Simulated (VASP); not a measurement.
# HC17 in VASP: single point with LDA

Aim: the single point of HC17 with LDA.

Everything below comes from runs of VASP 6.6.1. Logs are shortened: lines on timing, memory, paths and dates and some standing lists are left out, and cuts for length are marked.

## 1. The cell of the first run

The cell holds a slab with vacuum, 36 atoms: a = 9.864 Å, b = 9.864 Å, c = 12.000 Å, α = 90.00°, β = 90.00°, γ = 120.00°.

## 2. Single point, LDA

INCAR reads:

```
PREC = Accurate
ENCUT = 520
EDIFF = 1E-7
ISMEAR = 0
SIGMA = 0.02
LREAL = Auto
LASPH = True
NELM = 100
ALGO = Normal
ISIF = 2
LWAVE = False
LCHARG = False
NBANDS = 93
```

KPOINTS reads:

```
regular mesh
0
Gamma
  2 2 1
```

POSCAR reads:

```
HC17
1.0
    9.8640000000      0.0000000000      0.0000000000
   -4.9320000000      8.5424750000      0.0000000000
    0.0000000000      0.0000000000     12.0000000000
C H
34 2
Direct
   -0.0073444722     -0.0051090580      0.0713267500
    0.1591561649      0.0781414052      0.0713283333
   -0.0073443331      0.2449745536      0.0713191667
    0.1591560856      0.3282247826      0.0713210833
   -0.0073985716      0.4949009508      0.0745541667
    0.1592104126      0.5782054967      0.0745537500
   -0.0073985850      0.7449096427      0.0745564167
    0.1592103564      0.8282143056      0.0745557500
    0.2424682359     -0.0050840067      0.0737480000
    0.4091766180      0.0782098865      0.0751609167
    0.2424275616      0.2448186269      0.0713805833
    0.4091353224      0.3281721047      0.0736802500
    0.2424684889      0.4947619981      0.0737437500
    0.4091768920      0.5781757629      0.0751601667
    0.2425236104      0.7448665638      0.0754643333
    0.4091896266      0.8281992046      0.0761655833
    0.4925188353     -0.0051269685      0.0760392500
    0.6592365480      0.0782297870      0.0751744167
    0.4925747842      0.2448847670      0.0751783333
    0.6592924812      0.3282412884      0.0760421667
    0.4925750887      0.4948989608      0.0751773333
    0.6592927639      0.5782596964      0.0760418333
    0.4925191181      0.7448547406      0.0760401667
    0.6592368518      0.8282155933      0.0751760000
    0.7426762710     -0.0050574336      0.0736760000
    0.9093840360      0.0782968636      0.0713762500
    0.7426348155      0.2449046676      0.0751594167
    0.9093433032      0.3281993802      0.0737429167
    0.7426221539      0.4949152324      0.0761685000
    0.9092881158      0.5782485755      0.0754660833
    0.7426350485      0.7449387912      0.0751610000
    0.9093434557      0.8283533753      0.0737475833
    1.0055924565      1.1263426583      0.3123262500
    1.1461418100      1.1966498000      0.3123544167
    0.8800069521      1.0635358020      0.3089218333
    1.2717305238      1.2594894337      0.3090104167
```

Potentials or basis: VASP PAW LDA potentials, release 64 (C, H).

The run is started by

```console
$ cat potpaw_LDA.64/C/POTCAR potpaw_LDA.64/H/POTCAR > POTCAR
$ mpirun -np 1 vasp_std > vasp.out
```

OUTCAR:

```text
PREC = Accurate
   ENCUT = 520
   EDIFF = 1E-7
   ISMEAR = 0
   LREAL = Auto
   LASPH = True
   NELM = 100
   ISIF = 2

 ion  position               nearest neighbor table
   1  0.993  0.995  0.071-   2 1.42  32 1.42  26 1.42
   2  0.159  0.078  0.071-   1 1.42   9 1.42  11 1.42
   3  0.993  0.245  0.071-   4 1.42  28 1.42  26 1.42
   4  0.159  0.328  0.071-   3 1.42  13 1.42  11 1.42
   5  0.993  0.495  0.075-   6 1.42  30 1.42  28 1.42
   6  0.159  0.578  0.075-   5 1.42  15 1.42  13 1.42
[... 24 lines left out ...]
  31  0.743  0.745  0.075-  24 1.42  22 1.42  32 1.42
  32  0.909  0.828  0.074-   1 1.42   7 1.42  31 1.42
  33  0.006  0.126  0.312-  35 1.07  34 1.20
  34  0.146  0.197  0.312-  36 1.07  33 1.20
  35  0.880  0.064  0.309-  33 1.07
  36  0.272  0.259  0.309-  34 1.07

  LATTYP: Found a hexagonal cell.
 ALAT       =     9.8640000000
 C/A-ratio  =     1.2165450122

  Lattice vectors:

 A1 = (   9.8640000000,   0.0000000000,   0.0000000000)
 A2 = (  -4.9320000000,   8.5424750000,   0.0000000000)
 A3 = (   0.0000000000,   0.0000000000,  12.0000000000)

Analysis of symmetry for initial positions (statically):
=====================================================================
 Subroutine PRICEL returns:
 Original cell was already a primitive cell.

 Routine SETGRP: Setting up the symmetry group for a
 hexagonal supercell.

 Subroutine GETGRP returns: Found  1 space group operations
 (whereof  1 operations were pure point group operations)
 out of a pool of 24 trial point group operations.

The static configuration has the point symmetry C_1 .

Analysis of symmetry for dynamics (positions and initial velocities):
=====================================================================
 Subroutine PRICEL returns:
 Original cell was already a primitive cell.

 Routine SETGRP: Setting up the symmetry group for a
 hexagonal supercell.

 Subroutine GETGRP returns: Found  1 space group operations
 (whereof  1 operations were pure point group operations)
 out of a pool of 24 trial point group operations.

The dynamic configuration has the point symmetry C_1 .

 Subroutine INISYM returns: Found  1 space group operations
 (whereof  1 operations are pure point group operations),
 and found     1 'primitive' translations

----------------------------------------------------------------------------------------

                                     Primitive cell

  volume of cell :    1011.1557

  direct lattice vectors                    reciprocal lattice vectors
     9.864000000  0.000000000  0.000000000     0.101378751  0.058531046  0.000000000
    -4.932000000  8.542475000  0.000000000     0.000000000  0.117062093  0.000000000
     0.000000000  0.000000000 12.000000000     0.000000000  0.000000000  0.083333333

  length of vectors
     9.864000000  9.864000361 12.000000000     0.117062097  0.117062093  0.083333333

  position of ions in fractional coordinates (direct lattice)
     0.992655528  0.994890942  0.071326750
     0.159156165  0.078141405  0.071328333
     0.992655667  0.244974554  0.071319167
     0.159156086  0.328224783  0.071321083
     0.992601428  0.494900951  0.074554167
     0.159210413  0.578205497  0.074553750
[... 28 lines left out ...]
     0.880006952  0.063535802  0.308921833
     0.271730524  0.259489434  0.309010417

  ion indices of the primitive-cell ions
   primitive index   ion index
                 1           1
                 2           2
                 3           3
                 4           4
                 5           5
                 6           6
[... 28 lines left out ...]
                35          35
                36          36

----------------------------------------------------------------------------------------

 KPOINTS: regular mesh

Automatic generation of k-mesh.
 Grid dimensions read from file:
 generate k-points for:    2    2    1

 Generating k-lattice:

  Cartesian coordinates                     Fractional coordinates (reciprocal lattice)
     0.050689376  0.029265523  0.000000000     0.500000000  0.000000000  0.000000000
     0.000000000  0.058531046  0.000000000     0.000000000  0.500000000  0.000000000
     0.000000000  0.000000000  0.083333333     0.000000000  0.000000000  1.000000000

  Length of vectors
     0.058531048  0.058531046  0.083333333

  Shift w.r.t. Gamma in fractional coordinates (k-lattice)
     0.000000000  0.000000000  0.000000000

 Subroutine IBZKPT returns following result:
 ===========================================

 Found      4 irreducible k-points:

 Following reciprocal coordinates:
            Coordinates               Weight
  0.000000  0.000000  0.000000      1.000000
  0.500000 -0.000000  0.000000      1.000000
  0.000000  0.500000  0.000000      1.000000
  0.500000  0.500000  0.000000      1.000000
   k-points           NKPTS =      4   k-points in BZ     NKDIM =      4   number of bands    NBANDS=     93
   number of dos      NEDOS =    301   number of ions     NIONS =     36
   total plane-waves  NPLWV = 576000
   dimension x,y,z NGX =    80 NGY =   80 NGZ =   90
   dimension x,y,z NGXF=   160 NGYF=  160 NGZF=  180
   ions per type =              34   2
   NGX,Y,Z   is equivalent  to a cutoff of  13.48, 13.48, 12.47 a.u.
   NGXF,Y,Z  is equivalent  to a cutoff of  26.97, 26.97, 24.94 a.u.
 SYSTEM =  unknown system
   PREC   = accura    normal or accurate (medium, high low for compatibility)
   ISTART =      0    job   : 0-new  1-cont  2-samecut
   ICHARG =      2    charge: 1-file 2-atom 10-const
   ISPIN  =      1    spin polarized calculation?
   LNONCOLLINEAR =      F non collinear calculations
   LSORBIT =      F    spin-orbit coupling
   LASPH  =      T    aspherical Exc in radial PAW
   ENCUT  =  520.0 eV  38.22 Ry    6.18 a.u.  18.34 18.34 22.31*2*pi/ulx,y,z
   NELM   =    100;   NELMIN=  2; NELMDL= -5     # of ELM steps
   EDIFF  = 0.1E-06   stopping-criterion for ELM
   LREAL  =      T    real-space projection
   EDIFFG = 0.1E-05   stopping-criterion for IOM
   NSW    =      0    number of steps for IOM
   IBRION =     -1    ionic relax: 0-MD 1-quasi-New 2-CG
   NFREE  =      0    steps in history (QN), initial steepest desc. (CG)
   ISIF   =      2    stress and relaxation
   ISYM   =      2    0-nonsym 1-usesym 2-fastsym
   POTIM  = 0.5000    time-step for ionic-motion
   TEBEG  =    0.0;   TEEND  =   0.0 temperature during run
   PSTRESS=    0.0 pullay stress
   NELECT =     138.0000    total number of electrons
   NUPDOWN=      -1.0000    fix difference up-down
   EMIN   =  10.00;   EMAX   =-10.00  energy-range for DOS
   EFERMI =   0.00;   METHOD = LEGACY
   ISMEAR =     0;   SIGMA  =   0.02  broadening in eV -4-tet -1-fermi 0-gaus
   EFERMI_NEDOS =   21; number of points for ismear=-14 and -15
   IALGO  =     38    algorithm
   IMIX   =      4    mixing-type and parameters
     AMIX     =   0.40;   BMIX     =  1.00
     AMIX_MAG =   1.60;   BMIX_MAG =  1.00
  volume/ion in A,a.u.               =      28.09       189.54
  Fermi-wavevector in a.u.,A,eV,Ry     =   0.842872  1.592798  9.666041  0.710434
  Thomas-Fermi vector in A             =   1.957649
   LORBIT       =      0    0 simple, 1 ext, 2 COOP (PROOUT), +10 PAW based schemes
   GGA     = CA    functional components
   LHFCALC =     F    Hartree Fock is set to
   AEXX    =    0.0000 exact exchange contribution
   IVDW    =     0    specifies the selected vdW correction
   LEPSILON=     F    determine dielectric tensor
   LRPA    =     F    only Hartree local field effects (RPA)
 non-spin polarized calculation
 Gauss-broadening in eV      SIGMA  =   0.02
  energy-cutoff  :      520.00
  volume of cell :     1011.16
 maximum number of plane-waves:     27273
 NGX is ok and might be reduce to    80

 number of electron     137.9999998 magnetization

 Free energy of the ion-electron system (eV)
  ---------------------------------------------------
  ext. energy  EPLUGINS =         0.00000000
  ---------------------------------------------------
  free energy    TOTEN  =      -346.90128439 eV

  energy without entropy =     -346.90128439  energy(sigma->0) =     -346.90128439

 E-fermi :  -2.6796     XC(G=0):  -4.0949

 val. band max:       -2.8263025451   @ k =   0.5000   0.5000   0.0000
 cond. band min:      -0.8971258569   @ k =   0.5000   0.5000   0.0000
 fundamental gap:      1.9291766881
 Fermi energy:        -2.6795838195

 k-point     1 :       0.0000    0.0000    0.0000
  band No.  band energies     occupation
      1     -21.1165      2.00000
      2     -19.6712      2.00000
      3     -19.6671      2.00000
      4     -19.6612      2.00000
      5     -19.6603      2.00000
      6     -19.6511      2.00000
[... 73 lines left out ...]
     80       2.0389      0.00000
     81       2.2287      0.00000

 k-point     2 :       0.5000   -0.0000    0.0000
  band No.  band energies     occupation
      1     -20.7592      2.00000
      2     -20.7407      2.00000
      3     -20.0242      2.00000
      4     -20.0192      2.00000
      5     -18.5912      2.00000
      6     -18.5874      2.00000
[... 73 lines left out ...]
     80       2.1453      0.00000
     81       2.2290      0.00000

 k-point     3 :       0.0000    0.5000    0.0000
  band No.  band energies     occupation
      1     -20.7507      2.00000
      2     -20.7494      2.00000
      3     -20.0240      2.00000
      4     -20.0190      2.00000
      5     -18.5895      2.00000
      6     -18.5894      2.00000
[... 73 lines left out ...]
     80       2.2185      0.00000
     81       2.3104      0.00000

 k-point     4 :       0.5000    0.5000    0.0000
  band No.  band energies     occupation
      1     -20.7507      2.00000
      2     -20.7494      2.00000
      3     -20.0240      2.00000
      4     -20.0190      2.00000
      5     -18.5895      2.00000
      6     -18.5894      2.00000
[... 73 lines left out ...]
     80       2.2184      0.00000
     81       2.3102      0.00000
 [bands above 81 left out]

------------------------ aborting loop because EDIFF is reached ----------------------------------------

  FORCE on cell =-STRESS in cart. coord.  units (eV):
  Direction    XX          YY          ZZ          XY          YZ          ZX
  --------------------------------------------------------------------------------------
  -------------------------------------------------------------------------------------
  Total      -17.0775734    -17.1951698      0.6555675      0.0886988      0.0000537      0.0075269
  in kB      -27.0594345    -27.2457661      1.0387475      0.1405433      0.0000851      0.0119263
  external PRESSURE =     -17.7554844 kB  Pullay stress =       0.0000000 kB

 VOLUME and BASIS-vectors are now :
 -----------------------------------------------------------------------------
  energy-cutoff  :      520.00
  volume of cell :     1011.16
      direct lattice vectors                 reciprocal lattice vectors
     9.864000000  0.000000000  0.000000000     0.101378751  0.058531046  0.000000000
    -4.932000000  8.542475000  0.000000000     0.000000000  0.117062093  0.000000000
     0.000000000  0.000000000 12.000000000     0.000000000  0.000000000  0.083333333

 POSITION                                       TOTAL-FORCE (eV/Angst)
 -----------------------------------------------------------------------------------
      4.88475      8.49883      0.85592         0.004409     -0.004902     -0.022504
      1.18452      0.66752      0.85594         0.003604     -0.004171     -0.019034
      8.58334      2.09269      0.85583         0.002723     -0.004131     -0.021800
     -0.04889      2.80385      0.85585         0.004024     -0.001208     -0.019156
      7.35017      4.22768      0.89465         0.003276     -0.002908      0.011310
     -1.28126      4.93931      0.89464        -0.002188      0.000843      0.014368
[... 28 lines left out ...]
      8.36703      0.54275      3.70706        -0.059135     -0.034134      0.087133
      1.40055      2.21668      3.70813         0.058595      0.033791      0.086966
 -----------------------------------------------------------------------------------
    total drift:                                0.011380     -0.003561     -0.092447

  FREE ENERGIE OF THE ION-ELECTRON SYSTEM (eV)
  ---------------------------------------------------
  free  energy   TOTEN  =      -346.9012843852 eV

  energy  without entropy=     -346.9012843852  energy(sigma->0) =     -346.90128439
```

It took 17 min on 1 thread of Intel Xeon Platinum 8488C (Sapphire Rapids), shared host; peak memory 0.82 GiB.

What came out:

| Item | Value |
| --- | --- |
| Free energy | -346.9013 eV |
| Largest force | 0.149 eV/Å |
| Band gap on the k mesh | 1.93 eV |

Forces on the atoms (eV/Å):
```
C    0.004 -0.005 -0.023
C    0.004 -0.004 -0.019
C    0.003 -0.004 -0.022
C    0.004 -0.001 -0.019
C    0.003 -0.003  0.011
C   -0.002  0.001  0.014
C    0.001  0.000  0.011
C   -0.003  0.004  0.015
C    0.008 -0.001 -0.021
C   -0.001 -0.001 -0.008
C    0.004 -0.002 -0.002
C    0.000 -0.002  0.033
C    0.004  0.000 -0.021
C   -0.006  0.006 -0.008
C   -0.001 -0.002 -0.014
C   -0.001  0.004 -0.038
C    0.004  0.001 -0.025
C   -0.001  0.007 -0.015
C   -0.003 -0.003 -0.012
C   -0.007 -0.001 -0.026
C   -0.005  0.001 -0.012
C   -0.006 -0.002 -0.026
C    0.004  0.003 -0.025
C    0.001  0.003 -0.015
C    0.000  0.000  0.030
C    0.002  0.001  0.000
C   -0.004  0.004 -0.004
C   -0.003  0.000 -0.018
C   -0.001 -0.002 -0.039
C   -0.002  0.003 -0.019
C    0.001 -0.003 -0.005
C    0.000  0.000 -0.017
C   -0.107 -0.064  0.082
C    0.106  0.063  0.079
H   -0.059 -0.034  0.087
H    0.059  0.034  0.087
```

Caveat: there is no dipole correction, which matters where the two faces differ.
